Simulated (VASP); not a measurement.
# In2GeO6 (Fm-3m) in VASP: notebook

In2GeO6 is run at these levels: PBE; tasks: single point, relaxation of cell and atoms.

Program: VASP 6.6.1. These are calculated values, not measurements. Logs are shortened: lines on timing, memory, paths and dates and some standing lists are left out, and cuts for length are marked.

## 1. The cell of the first run

Symmetry: Fm-3m, No. 225, cubic system. Conventional cell: a = 7.395 Å, b = 7.395 Å, c = 7.395 Å, α = 90.00°, β = 90.00°, γ = 90.00°. Within 3.4 Å of In (site symmetry -43m) lie 12 O at 2.61 Å and 4 Ge at 3.20 Å. Ge (site symmetry m-3m) has 6 O at 1.85 Å within 2.4 Å. O (site symmetry 4mm) has 1 Ge at 1.85 Å within 2.4 Å.

The cell was generated, and may not be a known phase.

## 2. Single point, PBE

The input, INCAR:

```
PREC = Accurate
ENCUT = 520
EDIFF = 1E-6
ISMEAR = 0
SIGMA = 0.1
LREAL = F
LASPH = T
NELM = 100
ALGO = Normal
ISIF = 2
LWAVE = F
LCHARG = T
GGA = PE
LELF = T
LVHAR = T
NBANDS = 48
```

The input, KPOINTS:

```
regular mesh
0
Gamma
  10 10 10
```

The input, POSCAR:

```
In2GeO6
1.0
    0.0000000000      3.6976038122      3.6976038122
    3.6976038122      0.0000000000      3.6976038122
    3.6976038122      3.6976038122      0.0000000000
In Ge O
2 1 6
Direct
    0.2500000000      0.2500000000      0.2500000000
    0.7500000000      0.7500000000      0.7500000000
    0.0000000000      0.0000000000      0.0000000000
    0.7503686120      0.2496313880      0.2496313880
    0.2496313880      0.7503686120      0.2496313880
    0.2496313880      0.7503686120      0.7503686120
    0.7503686120      0.2496313880      0.7503686120
    0.2496313880      0.2496313880      0.7503686120
    0.7503686120      0.7503686120      0.2496313880
```

Potentials or basis: VASP PAW PBE potentials, release 64 (In_d, Ge_d, O).

Started as:

```bash
$ cat potpaw_PBE.64/In_d/POTCAR potpaw_PBE.64/Ge_d/POTCAR potpaw_PBE.64/O/POTCAR > POTCAR
$ mpirun -np 1 vasp_std > vasp.out
```

OUTCAR:

```text
PREC = Accurate
   ENCUT = 520
   EDIFF = 1E-6
   ISMEAR = 0
   LREAL = F
   LASPH = T
   NELM = 100
   ISIF = 2
   GGA = PE

 ion  position               nearest neighbor table
   1  0.250  0.250  0.250-   4 2.61   7 2.61   9 2.61   5 2.61   6 2.61   9 2.61   6 2.61   7 2.61
                             8 2.61   4 2.61   5 2.61   8 2.61   3 3.20   3 3.20   3 3.20   3 3.20
   2  0.750  0.750  0.750-   6 2.61   7 2.61   9 2.61   4 2.61   5 2.61   9 2.61   4 2.61   7 2.61
                             8 2.61   5 2.61   6 2.61   8 2.61   3 3.20   3 3.20   3 3.20   3 3.20
   3  0.000  0.000  0.000-   4 1.85   5 1.85   6 1.85   7 1.85   8 1.85   9 1.85   2 3.20   2 3.20
                             1 3.20   2 3.20   2 3.20   1 3.20   1 3.20   1 3.20
   4  0.750  0.250  0.250-   3 1.85   2 2.61   1 2.61   2 2.61   1 2.61
   5  0.250  0.750  0.250-   3 1.85   2 2.61   1 2.61   2 2.61   1 2.61
   6  0.250  0.750  0.750-   3 1.85   2 2.61   2 2.61   1 2.61   1 2.61
   7  0.750  0.250  0.750-   3 1.85   2 2.61   2 2.61   1 2.61   1 2.61
   8  0.250  0.250  0.750-   3 1.85   2 2.61   1 2.61   2 2.61   1 2.61
   9  0.750  0.750  0.250-   3 1.85   2 2.61   2 2.61   1 2.61   1 2.61

  LATTYP: Found a face centered cubic cell.
 ALAT       =     7.3952076244

  Lattice vectors:

 A1 = (   0.0000000000,   3.6976038122,   3.6976038122)
 A2 = (   3.6976038122,   0.0000000000,   3.6976038122)
 A3 = (   3.6976038122,   3.6976038122,   0.0000000000)

Analysis of symmetry for initial positions (statically):
=====================================================================
 Subroutine PRICEL returns:
 Original cell was already a primitive cell.

 Routine SETGRP: Setting up the symmetry group for a
 face centered cubic supercell.

 Subroutine GETGRP returns: Found 48 space group operations
 (whereof 48 operations were pure point group operations)
 out of a pool of 48 trial point group operations.

The static configuration has the point symmetry O_h .

Analysis of symmetry for dynamics (positions and initial velocities):
=====================================================================
 Subroutine PRICEL returns:
 Original cell was already a primitive cell.

 Routine SETGRP: Setting up the symmetry group for a
 face centered cubic supercell.

 Subroutine GETGRP returns: Found 48 space group operations
 (whereof 48 operations were pure point group operations)
 out of a pool of 48 trial point group operations.

The dynamic configuration has the point symmetry O_h .

 Subroutine INISYM returns: Found 48 space group operations
 (whereof 48 operations are pure point group operations),
 and found     1 'primitive' translations

----------------------------------------------------------------------------------------

                                     Primitive cell

  volume of cell :     101.1093

  direct lattice vectors                    reciprocal lattice vectors
     0.000000000  3.697603812  3.697603812    -0.135222708  0.135222708  0.135222708
     3.697603812  0.000000000  3.697603812     0.135222708 -0.135222708  0.135222708
     3.697603812  3.697603812  0.000000000     0.135222708  0.135222708 -0.135222708

  length of vectors
     5.229201459  5.229201459  5.229201459     0.234212600  0.234212600  0.234212600

  position of ions in fractional coordinates (direct lattice)
     0.250000000  0.250000000  0.250000000
     0.750000000  0.750000000  0.750000000
     0.000000000  0.000000000  0.000000000
     0.750368612  0.249631388  0.249631388
     0.249631388  0.750368612  0.249631388
     0.249631388  0.750368612  0.750368612
     0.750368612  0.249631388  0.750368612
     0.249631388  0.249631388  0.750368612
     0.750368612  0.750368612  0.249631388

  ion indices of the primitive-cell ions
   primitive index   ion index
                 1           1
                 2           2
                 3           3
                 4           4
                 5           5
                 6           6
                 7           7
                 8           8
                 9           9

----------------------------------------------------------------------------------------

 KPOINTS: regular mesh

Automatic generation of k-mesh.
 Grid dimensions read from file:
 generate k-points for:   10   10   10

 Generating k-lattice:

  Cartesian coordinates                     Fractional coordinates (reciprocal lattice)
    -0.013522271  0.013522271  0.013522271     0.100000000  0.000000000  0.000000000
     0.013522271 -0.013522271  0.013522271     0.000000000  0.100000000  0.000000000
     0.013522271  0.013522271 -0.013522271     0.000000000  0.000000000  0.100000000

  Length of vectors
     0.023421260  0.023421260  0.023421260

  Shift w.r.t. Gamma in fractional coordinates (k-lattice)
     0.000000000  0.000000000  0.000000000

 Subroutine IBZKPT returns following result:
 ===========================================

 Found     47 irreducible k-points:

 Following reciprocal coordinates:
            Coordinates               Weight
  0.000000  0.000000  0.000000      1.000000
  0.100000  0.000000  0.000000      8.000000
  0.200000  0.000000  0.000000      8.000000
  0.300000  0.000000  0.000000      8.000000
  0.400000  0.000000  0.000000      8.000000
  0.500000  0.000000  0.000000      4.000000
[... 16 lines left out ...]
  0.300000  0.300000  0.000000      6.000000
  0.400000  0.300000  0.000000     24.000000
 [... further k-points ...]
   k-points           NKPTS =     47   k-points in BZ     NKDIM =     47   number of bands    NBANDS=     48
   number of dos      NEDOS =    301   number of ions     NIONS =      9
   total plane-waves  NPLWV =  64000
   dimension x,y,z NGX =    40 NGY =   40 NGZ =   40
   dimension x,y,z NGXF=    80 NGYF=   80 NGZF=   80
   ions per type =               2   1   6
   NGX,Y,Z   is equivalent  to a cutoff of  12.72, 12.72, 12.72 a.u.
   NGXF,Y,Z  is equivalent  to a cutoff of  25.43, 25.43, 25.43 a.u.
 SYSTEM =  unknown system
   PREC   = accura    normal or accurate (medium, high low for compatibility)
   ISTART =      0    job   : 0-new  1-cont  2-samecut
   ICHARG =      2    charge: 1-file 2-atom 10-const
   ISPIN  =      1    spin polarized calculation?
   LNONCOLLINEAR =      F non collinear calculations
   LSORBIT =      F    spin-orbit coupling
   LASPH  =      T    aspherical Exc in radial PAW
   ENCUT  =  520.0 eV  38.22 Ry    6.18 a.u.   9.72  9.72  9.72*2*pi/ulx,y,z
   NELM   =    100;   NELMIN=  2; NELMDL= -5     # of ELM steps
   EDIFF  = 0.1E-05   stopping-criterion for ELM
   LREAL  =      F    real-space projection
   EDIFFG = 0.1E-04   stopping-criterion for IOM
   NSW    =      0    number of steps for IOM
   IBRION =     -1    ionic relax: 0-MD 1-quasi-New 2-CG
   NFREE  =      0    steps in history (QN), initial steepest desc. (CG)
   ISIF   =      2    stress and relaxation
   ISYM   =      2    0-nonsym 1-usesym 2-fastsym
   POTIM  = 0.5000    time-step for ionic-motion
   TEBEG  =    0.0;   TEEND  =   0.0 temperature during run
   PSTRESS=    0.0 pullay stress
   NELECT =      76.0000    total number of electrons
   NUPDOWN=      -1.0000    fix difference up-down
   EMIN   =  10.00;   EMAX   =-10.00  energy-range for DOS
   EFERMI =   0.00;   METHOD = LEGACY
   ISMEAR =     0;   SIGMA  =   0.10  broadening in eV -4-tet -1-fermi 0-gaus
   EFERMI_NEDOS =   21; number of points for ismear=-14 and -15
   IALGO  =     38    algorithm
   IMIX   =      4    mixing-type and parameters
     AMIX     =   0.40;   BMIX     =  1.00
     AMIX_MAG =   1.60;   BMIX_MAG =  1.00
  volume/ion in A,a.u.               =      11.23        75.81
  Fermi-wavevector in a.u.,A,eV,Ry     =   1.488501  2.812858 30.145527  2.215634
  Thomas-Fermi vector in A             =   2.601527
   LORBIT       =      0    0 simple, 1 ext, 2 COOP (PROOUT), +10 PAW based schemes
   GGA     = PE    functional components
   LHFCALC =     F    Hartree Fock is set to
   AEXX    =    0.0000 exact exchange contribution
   IVDW    =     0    specifies the selected vdW correction
   LEPSILON=     F    determine dielectric tensor
   LRPA    =     F    only Hartree local field effects (RPA)
 non-spin polarized calculation
 Gauss-broadening in eV      SIGMA  =   0.10
  energy-cutoff  :      520.00
  volume of cell :      101.11
 maximum number of plane-waves:      2764
   NGX = 19   NGY = 19   NGZ = 19

 number of electron      76.0000006 magnetization

 Free energy of the ion-electron system (eV)
  ---------------------------------------------------
  ext. energy  EPLUGINS =         0.00000000
  ---------------------------------------------------
  free energy    TOTEN  =       -43.95691576 eV

  energy without entropy =      -43.89756598  energy(sigma->0) =      -43.92724087

 E-fermi :   5.4337     XC(G=0): -11.6494

 val. band max:        5.4326255519   @ k =   0.4000   0.4000   0.0000
 cond. band min:       5.4395682932   @ k =   0.3000   0.3000   0.0000
 fundamental gap:      0.0069427413
 Fermi energy:         5.4337372255

 k-point     1 :       0.0000    0.0000    0.0000
  band No.  band energies     occupation
      1     -17.6526      2.00000
      2     -17.6526      2.00000
      3     -17.2942      2.00000
      4     -17.2942      2.00000
      5     -17.2942      2.00000
      6     -13.8027      2.00000
[... 40 lines left out ...]
     47      16.1592      0.00000
     48      16.1600      0.00000

 k-point     2 :       0.1000    0.0000    0.0000
  band No.  band energies     occupation
      1     -17.6529      2.00000
      2     -17.6529      2.00000
      3     -17.2942      2.00000
      4     -17.2941      2.00000
      5     -17.2941      2.00000
      6     -13.7696      2.00000
[... 1114 lines left out ...]
 k-point    24 :       0.4000    0.3000    0.0000
  band No.  band energies     occupation
      1     -17.6598      2.00000
      2     -17.6512      2.00000
      3     -17.2944      2.00000
      4     -17.2937      2.00000
      5     -17.2936      2.00000
      6     -13.3564      2.00000
[... 40 lines left out ...]
     47      14.6282      0.00000
     48      14.8172      0.00000

 [... further k-points ...]

------------------------ aborting loop because EDIFF is reached ----------------------------------------

  FORCE on cell =-STRESS in cart. coord.  units (eV):
  Direction    XX          YY          ZZ          XY          YZ          ZX
  --------------------------------------------------------------------------------------
  -------------------------------------------------------------------------------------
  Total        0.1190668      0.1190668      0.1190668     -0.0000000     -0.0000000      0.0000000
  in kB        1.8867321      1.8867321      1.8867321     -0.0000000     -0.0000000      0.0000000
  external PRESSURE =       1.8867321 kB  Pullay stress =       0.0000000 kB

 VOLUME and BASIS-vectors are now :
 -----------------------------------------------------------------------------
  energy-cutoff  :      520.00
  volume of cell :      101.11
      direct lattice vectors                 reciprocal lattice vectors
     0.000000000  3.697603812  3.697603812    -0.135222708  0.135222708  0.135222708
     3.697603812  0.000000000  3.697603812     0.135222708 -0.135222708  0.135222708
     3.697603812  3.697603812  0.000000000     0.135222708  0.135222708 -0.135222708

 POSITION                                       TOTAL-FORCE (eV/Angst)
 -----------------------------------------------------------------------------------
      1.84880      1.84880      1.84880         0.000000     -0.000000      0.000000
      5.54641      5.54641      5.54641         0.000000     -0.000000     -0.000000
      0.00000      0.00000      0.00000        -0.000000     -0.000000      0.000000
      1.84608      3.69760      3.69760         0.031072     -0.000000      0.000000
      3.69760      1.84608      3.69760        -0.000000      0.031072      0.000000
      5.54913      3.69760      3.69760        -0.031072     -0.000000      0.000000
      3.69760      5.54913      3.69760        -0.000000     -0.031072      0.000000
      3.69760      3.69760      1.84608        -0.000000     -0.000000      0.031072
      3.69760      3.69760      5.54913        -0.000000     -0.000000     -0.031072
 -----------------------------------------------------------------------------------
    total drift:                               -0.000000     -0.000000      0.000000

  FREE ENERGIE OF THE ION-ELECTRON SYSTEM (eV)
  ---------------------------------------------------
  free  energy   TOTEN  =       -43.9569157556 eV

  energy  without entropy=      -43.8975659795  energy(sigma->0) =      -43.92724087
```

Wall time 5.2 min (1 thread of Intel Xeon 6975P-C (Granite Rapids), shared host); peak memory 0.36 GiB.

What came out:

```
Free energy            : -43.9569 eV
Pressure               : 0.2 GPa
Largest force          : 0.031 eV/Å
Band gap on the k mesh : zero (bands 38 and 39 overlap by 0.28 eV)
```

Forces on the atoms (eV/Å):
```
In   0.000  0.000  0.000
In   0.000  0.000  0.000
Ge   0.000  0.000  0.000
O    0.031  0.000  0.000
O    0.000  0.031  0.000
O   -0.031  0.000  0.000
O    0.000 -0.031  0.000
O    0.000  0.000  0.031
O    0.000  0.000 -0.031
```

Caveat: spin-orbit coupling is left out, which moves the levels of the heavy elements.

(Part 1 of 2 ends here.)
